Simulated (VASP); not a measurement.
# CsRu4 in VASP: a series of runs

The runs below take CsRu4 through single point, with PBE.

All numbers are computed with VASP 6.6.1; they aren't measurements. Logs are shortened: lines on timing, memory, paths and dates and some standing lists are left out, and cuts for length are marked.

### Step 1. The cell of the first run

The typed cell holds 5 atoms: a = 4.035 Å, b = 4.231 Å, c = 8.853 Å, α = 90.03°, β = 90.11°, γ = 121.47°.

### Step 2. Single point, PBE

INCAR

```
ALGO = Fast
EDIFF = 1E-7
ENCUT = 520
GGA = PE
ISIF = 2
ISMEAR = 0
LASPH = True
LCHARG = True
LELF = True
LREAL = False
LVHAR = True
LWAVE = False
NBANDS = 40
NELM = 100
PREC = Accurate
SIGMA = 0.2
```

KPOINTS

```
k-points
0
Gamma
  6 6 4
```

POSCAR

```
CsRu4
1.0
    1.9247131219     -3.5462642826     -0.0047727001
    2.1181514694      3.6628017943     -0.0009092114
   -0.0093521418      0.0020640427      8.8531606967
Cs Ru
1 4
Direct
    0.9999419315     -0.0003757016      0.0002932220
    0.6676779949      0.3343195791      0.6523149437
    0.3322120964      0.6657579221      0.3474559031
    0.3536615852      0.6776278295      0.6163416067
    0.6465063921      0.3226703710      0.3835943246
```

Potentials or basis: VASP PAW PBE potentials, release 64 (Cs_sv, Ru_pv).

Started as:

```sh
$ cat potpaw_PBE.64/Cs_sv/POTCAR potpaw_PBE.64/Ru_pv/POTCAR > POTCAR
$ mpirun -np 1 vasp_std > vasp.out
```

OUTCAR:

```text
EDIFF = 1E-7
   ENCUT = 520
   GGA = PE
   ISIF = 2
   ISMEAR = 0
   LASPH = True
   LREAL = False
   NELM = 100
   PREC = Accurate

 ion  position               nearest neighbor table
   1  1.000  1.000  0.000-
   2  0.668  0.334  0.652-   5 2.38   4 2.38   4 2.40   4 2.40
   3  0.332  0.666  0.347-   4 2.38   5 2.38   5 2.40   5 2.40
   4  0.354  0.678  0.616-   3 2.38   2 2.38   2 2.40   2 2.40   5 3.12   5 3.12   5 3.18
   5  0.647  0.323  0.384-   2 2.38   3 2.38   3 2.40   3 2.40   4 3.12   4 3.12   4 3.18

  LATTYP: Found a triclinic cell.
 ALAT       =     4.0445478585
 B/A-ratio  =     0.9976181473
 C/A-ratio  =     2.1889136158
 COS(alpha) =     0.0018916565
 COS(beta)  =     0.0024540355
 COS(gamma) =     0.4514937408

  Lattice vectors:

 A1 = (   4.0428645913,   0.1165375117,  -0.0056819115)
 A2 = (   1.9247131219,  -3.5462642826,  -0.0047727001)
 A3 = (   0.0093521418,  -0.0020640427,  -8.8531606967)

Analysis of symmetry for initial positions (statically):
=====================================================================
 Subroutine PRICEL returns:
 Original cell was already a primitive cell.

 Routine SETGRP: Setting up the symmetry group for a
 triclinic supercell.

 Subroutine GETGRP returns: Found  1 space group operations
 (whereof  1 operations were pure point group operations)
 out of a pool of  2 trial point group operations.

The static configuration has the point symmetry C_1 .

Analysis of symmetry for dynamics (positions and initial velocities):
=====================================================================
 Subroutine PRICEL returns:
 Original cell was already a primitive cell.

 Routine SETGRP: Setting up the symmetry group for a
 triclinic supercell.

 Subroutine GETGRP returns: Found  1 space group operations
 (whereof  1 operations were pure point group operations)
 out of a pool of  2 trial point group operations.

The dynamic configuration has the point symmetry C_1 .

 Subroutine INISYM returns: Found  1 space group operations
 (whereof  1 operations are pure point group operations),
 and found     1 'primitive' translations

----------------------------------------------------------------------------------------

                                     Primitive cell

  volume of cell :     128.9139

  direct lattice vectors                    reciprocal lattice vectors
     1.924713122 -3.546264283 -0.004772700     0.251542857 -0.145463945  0.000299634
     2.118151469  3.662801794 -0.000909211     0.243539554  0.132179290  0.000226449
    -0.009352142  0.002064043  8.853160697     0.000160617 -0.000064844  0.112954195

  length of vectors
     4.034914341  4.231156279  8.853165877     0.290574703  0.277097330  0.112954327

  position of ions in fractional coordinates (direct lattice)
     0.999941931  0.999624298  0.000293222
     0.667677995  0.334319579  0.652314944
     0.332212096  0.665757922  0.347455903
     0.353661585  0.677627829  0.616341607
     0.646506392  0.322670371  0.383594325

  ion indices of the primitive-cell ions
   primitive index   ion index
                 1           1
                 2           2
                 3           3
                 4           4
                 5           5

----------------------------------------------------------------------------------------

 KPOINTS: k-points

Automatic generation of k-mesh.
 Grid dimensions read from file:
 generate k-points for:    6    6    4

 Generating k-lattice:

  Cartesian coordinates                     Fractional coordinates (reciprocal lattice)
     0.041923809 -0.024243991  0.000049939     0.166666667 -0.000000000 -0.000000000
     0.040589926  0.022029882  0.000037742    -0.000000000  0.166666667  0.000000000
     0.000040154 -0.000016211  0.028238549     0.000000000  0.000000000  0.250000000

  Length of vectors
     0.048429117  0.046182888  0.028238582

  Shift w.r.t. Gamma in fractional coordinates (k-lattice)
     0.000000000  0.000000000  0.000000000

 Subroutine IBZKPT returns following result:
 ===========================================

 Found     76 irreducible k-points:

 Following reciprocal coordinates:
            Coordinates               Weight
  0.000000  0.000000  0.000000      1.000000
  0.166667  0.000000  0.000000      2.000000
  0.333333  0.000000  0.000000      2.000000
  0.500000  0.000000  0.000000      1.000000
 -0.000000  0.166667  0.000000      2.000000
  0.166667  0.166667  0.000000      2.000000
[... 16 lines left out ...]
  0.333333 -0.000000  0.250000      2.000000
  0.500000  0.000000  0.250000      2.000000
 [... further k-points ...]
   k-points           NKPTS =     76   k-points in BZ     NKDIM =     76   number of bands    NBANDS=     40
   number of dos      NEDOS =    301   number of ions     NIONS =      5
   total plane-waves  NPLWV =  67200
   dimension x,y,z NGX =    30 NGY =   32 NGZ =   70
   dimension x,y,z NGXF=    60 NGYF=   64 NGZF=  140
   ions per type =               1   4
   NGX,Y,Z   is equivalent  to a cutoff of  12.36, 12.57, 13.14 a.u.
   NGXF,Y,Z  is equivalent  to a cutoff of  24.72, 25.15, 26.29 a.u.
 SYSTEM =  unknown system
   PREC   = accura    normal or accurate (medium, high low for compatibility)
   ISTART =      0    job   : 0-new  1-cont  2-samecut
   ICHARG =      2    charge: 1-file 2-atom 10-const
   ISPIN  =      1    spin polarized calculation?
   LNONCOLLINEAR =      F non collinear calculations
   LSORBIT =      F    spin-orbit coupling
   LASPH  =      T    aspherical Exc in radial PAW
   ENCUT  =  520.0 eV  38.22 Ry    6.18 a.u.   7.50  7.87 16.46*2*pi/ulx,y,z
   NELM   =    100;   NELMIN=  2; NELMDL= -5     # of ELM steps
   EDIFF  = 0.1E-06   stopping-criterion for ELM
   LREAL  =      F    real-space projection
   EDIFFG = 0.1E-05   stopping-criterion for IOM
   NSW    =      0    number of steps for IOM
   IBRION =     -1    ionic relax: 0-MD 1-quasi-New 2-CG
   NFREE  =      0    steps in history (QN), initial steepest desc. (CG)
   ISIF   =      2    stress and relaxation
   ISYM   =      2    0-nonsym 1-usesym 2-fastsym
   POTIM  = 0.5000    time-step for ionic-motion
   TEBEG  =    0.0;   TEEND  =   0.0 temperature during run
   PSTRESS=    0.0 pullay stress
   NELECT =      65.0000    total number of electrons
   NUPDOWN=      -1.0000    fix difference up-down
   EMIN   =  10.00;   EMAX   =-10.00  energy-range for DOS
   EFERMI =   0.00;   METHOD = LEGACY
   ISMEAR =     0;   SIGMA  =   0.20  broadening in eV -4-tet -1-fermi 0-gaus
   EFERMI_NEDOS =   21; number of points for ismear=-14 and -15
   IALGO  =     68    algorithm
   IMIX   =      4    mixing-type and parameters
     AMIX     =   0.40;   BMIX     =  1.00
     AMIX_MAG =   1.60;   BMIX_MAG =  1.00
  volume/ion in A,a.u.               =      25.78       173.99
  Fermi-wavevector in a.u.,A,eV,Ry     =   1.303005  2.462322 23.100264  1.697822
  Thomas-Fermi vector in A             =   2.434035
   LORBIT       =      0    0 simple, 1 ext, 2 COOP (PROOUT), +10 PAW based schemes
   GGA     = PE    functional components
   LHFCALC =     F    Hartree Fock is set to
   AEXX    =    0.0000 exact exchange contribution
   IVDW    =     0    specifies the selected vdW correction
   LEPSILON=     F    determine dielectric tensor
   LRPA    =     F    only Hartree local field effects (RPA)
 non-spin polarized calculation
 RMM-DIIS sequential band-by-band and
 Gauss-broadening in eV      SIGMA  =   0.20
  energy-cutoff  :      520.00
  volume of cell :      128.91
 maximum number of plane-waves:      3493
   NGX = 15   NGY = 15   NGZ = 33

 number of electron      65.0000004 magnetization

 Free energy of the ion-electron system (eV)
  ---------------------------------------------------
  ext. energy  EPLUGINS =         0.00000000
  ---------------------------------------------------
  free energy    TOTEN  =       -33.41782134 eV

  energy without entropy =      -33.39148779  energy(sigma->0) =      -33.40465457

 E-fermi :   5.5355     XC(G=0): -10.1328

 val. band max:        5.4285750938   @ k =   0.5000  -0.0000   0.5000
 cond. band min:       5.5721451522   @ k =  -0.0000   0.0000   0.5000
 fundamental gap:      0.1435700584
 Fermi energy:         5.5354895589

 k-point     1 :       0.0000    0.0000    0.0000
  band No.  band energies     occupation
      1     -37.9569      2.00000
      2     -37.8636      2.00000
      3     -37.8385      2.00000
      4     -37.8309      2.00000
      5     -37.7530      2.00000
      6     -37.5706      2.00000
[... 32 lines left out ...]
     39       6.8232      0.00000
     40       8.2769      0.00000

 k-point     2 :       0.1667    0.0000    0.0000
  band No.  band energies     occupation
      1     -37.9802      2.00000
      2     -37.8607      2.00000
      3     -37.8420      2.00000
      4     -37.8302      2.00000
      5     -37.6927      2.00000
      6     -37.5909      2.00000
[... 32 lines left out ...]
     39       6.9637      0.00000
     40       8.7252      0.00000

 k-point     3 :       0.3333    0.0000    0.0000
  band No.  band energies     occupation
      1     -38.0240      2.00000
      2     -37.9024      2.00000
      3     -37.8246      2.00000
      4     -37.7573      2.00000
      5     -37.6446      2.00000
      6     -37.5860      2.00000
[... 32 lines left out ...]
     39       7.2916      0.00000
     40       8.7273      0.00000

 k-point     4 :       0.5000    0.0000    0.0000
  band No.  band energies     occupation
      1     -38.0446      2.00000
      2     -37.9220      2.00000
      3     -37.8002      2.00000
      4     -37.7161      2.00000
      5     -37.6779      2.00000
      6     -37.5325      2.00000
[... 32 lines left out ...]
     39       7.9203      0.00000
     40       8.0046      0.00000
[... 772 lines left out ...]
     39       7.1707      0.00000
     40       8.4480      0.00000

 k-point    23 :       0.3333   -0.0000    0.2500
  band No.  band energies     occupation
      1     -38.0240      2.00000
      2     -37.9024      2.00000
      3     -37.8246      2.00000
      4     -37.7573      2.00000
      5     -37.6446      2.00000
      6     -37.5860      2.00000
[... 32 lines left out ...]
     39       7.7608      0.00000
     40       8.3002      0.00000

 k-point    24 :       0.5000    0.0000    0.2500
  band No.  band energies     occupation
      1     -38.0446      2.00000
      2     -37.9220      2.00000
      3     -37.8002      2.00000
      4     -37.7161      2.00000
      5     -37.6779      2.00000
      6     -37.5325      2.00000
[... 32 lines left out ...]
     39       7.6352      0.00000
     40       8.2560      0.00000

 [... further k-points ...]

------------------------ aborting loop because EDIFF is reached ----------------------------------------

  FORCE on cell =-STRESS in cart. coord.  units (eV):
  Direction    XX          YY          ZZ          XY          YZ          ZX
  --------------------------------------------------------------------------------------
  -------------------------------------------------------------------------------------
  Total        0.0736927      0.2502242      0.1015426      0.0474193      0.0040532     -0.0115055
  in kB        0.9158725      3.1098542      1.2619997      0.5893406      0.0503739     -0.1429930
  external PRESSURE =       1.7625755 kB  Pullay stress =       0.0000000 kB

 VOLUME and BASIS-vectors are now :
 -----------------------------------------------------------------------------
  energy-cutoff  :      520.00
  volume of cell :      128.91
      direct lattice vectors                 reciprocal lattice vectors
     1.924713122 -3.546264283 -0.004772700     0.251542857 -0.145463945  0.000299634
     2.118151469  3.662801794 -0.000909211     0.243539554  0.132179290  0.000226449
    -0.009352142  0.002064043  8.853160697     0.000160617 -0.000064844  0.112954195

 POSITION                                       TOTAL-FORCE (eV/Angst)
 -----------------------------------------------------------------------------------
      4.04195      0.11537     -0.00309         0.000477      0.000630     -0.006141
      1.98713     -1.14187      5.77156         0.001304     -0.007293      0.044244
      2.04634      1.26114      3.07389         0.009119      0.005459     -0.021464
      2.11025      1.22911      5.45427        -0.003328      0.007154      0.008709
      1.92422     -1.11001      3.39264        -0.007573     -0.005950     -0.025349
 -----------------------------------------------------------------------------------
    total drift:                                0.000017     -0.000001     -0.000082

  FREE ENERGIE OF THE ION-ELECTRON SYSTEM (eV)
  ---------------------------------------------------
  free  energy   TOTEN  =       -33.4178213448 eV

  energy  without entropy=      -33.3914877899  energy(sigma->0) =      -33.40465457
```

Wall time 6.3 min (1 thread of Intel Xeon 6975P-C (Granite Rapids), shared host); peak memory 0.45 GiB.

Results:

| Quantity | Value |
| --- | --- |
| Free energy | -33.4178 eV |
| Pressure | 0.2 GPa |
| Largest force | 0.045 eV/Å |
| Band gap on the k mesh | zero (an odd number of electrons rules out a gap without spin polarisation) |

Forces on the atoms (eV/Å):
```
Cs   0.000  0.001 -0.006
Ru   0.001 -0.007  0.044
Ru   0.009  0.005 -0.021
Ru  -0.003  0.007  0.009
Ru  -0.008 -0.006 -0.025
```

Stress tensor (GPa, compression positive):
```
 0.09  0.06 -0.01
 0.06  0.31  0.01
-0.01  0.01  0.13
```

Caveat: spin-orbit coupling is left out, which moves the levels of the heavy elements.

### Step 3. Single point, PBE (24.36 Å³/atom)

This run uses another cell than the first one, of 24.36 Å³/atom.

INCAR

```
SYSTEM = CsRu4
PREC     = Accurate       ! precision mode
ENCUT    = 520            ! plane-wave cutoff, eV
EDIFF    = 1E-6           ! SCF threshold, eV
ISMEAR   = 0              ! smearing method
SIGMA    = 0.1            ! smearing width, eV
LREAL    = .False.        ! projectors in reciprocal space
LASPH    = .True.         ! aspherical terms in the spheres
NELM     = 60             ! most SCF steps
ALGO     = Fast           ! electronic algorithm
ISIF     = 2              ! what is computed and relaxed
LWAVE    = .False.        ! write WAVECAR
LCHARG   = .False.        ! write CHGCAR
GGA      = PE             ! functional
NBANDS   = 40             ! bands
```

KPOINTS

```
regular mesh
0
Gamma
  8 8 4
  0 0 0
```

POSCAR

```
CsRu4
1.0
    3.4137253486     -2.0807583015      0.0032204477
    3.4137253486      2.0807583015      0.0032204477
   -0.0141537276      0.0000000000      8.5741881591
Cs Ru
1 4
Direct
    0.0000000000      0.0000000000      0.0000000000
    0.3345024640      0.3345024640      0.6612297058
    0.6654975360      0.6654975360      0.3387702942
    0.6761784898      0.6761784898      0.6183023902
    0.3238215102      0.3238215102      0.3816976098
```

Potentials or basis: VASP PAW PBE potentials, release 64 (Cs_sv, Ru_pv).

Started as:

```sh
$ cat potpaw_PBE.64/Cs_sv/POTCAR potpaw_PBE.64/Ru_pv/POTCAR > POTCAR
$ mpirun -np 1 vasp_std > vasp.out
```

Run time: 4.8 min. Hardware: 1 thread of Intel Xeon 6975P-C (Granite Rapids), shared host; peak memory 0.43 GiB.

The run converged. Its results:

| Quantity | Value |
| --- | --- |
| Free energy | -33.3046 eV |
| Pressure | 3.3 GPa |
| Largest force | 0.045 eV/Å |
| Band gap on the k mesh | zero (an odd number of electrons rules out a gap without spin polarisation) |

Forces on the atoms (eV/Å):
```
Cs   0.000  0.000  0.000
Ru  -0.005  0.000  0.044
Ru   0.005  0.000 -0.044
Ru   0.007  0.000  0.013
Ru  -0.007  0.000 -0.013
```

Levels at points of the mesh, in eV from the Fermi level:
```
           k point  band 28  band 29  band 30  band 31  band 32  band 33  band 34  band 35  band 36  band 37
(0.00, 0.00, 0.00)    -2.41    -1.63    -1.19    -0.92    -0.85    -0.54    -0.38    -0.28     0.14     0.72
(0.50, 0.00, 0.00)    -2.03    -1.36    -1.23    -1.05    -0.71     0.72     0.77     0.93     1.09     1.35
(0.50, 0.50, 0.00)    -2.22    -1.56    -1.10    -0.83    -0.55     0.40     0.56     0.80     0.95     1.06
(0.00, 0.00, 0.50)    -2.38    -1.74    -1.61    -1.24    -0.90    -0.88    -0.39     0.13     0.57     0.77
(0.50, 0.00, 0.50)    -1.94    -1.79    -0.77    -0.73    -0.34     0.33     0.70     1.07     1.31     1.32
(0.50, 0.50, 0.50)    -2.12    -1.94    -0.55    -0.55    -0.15     0.28     0.42     0.54     0.95     1.31
```

Caveat: the cell stands under pressure; spin-orbit coupling is left out, which moves the levels of the heavy elements.

The gap in the log of VASP goes by the Fermi energy; the results here count the filled bands.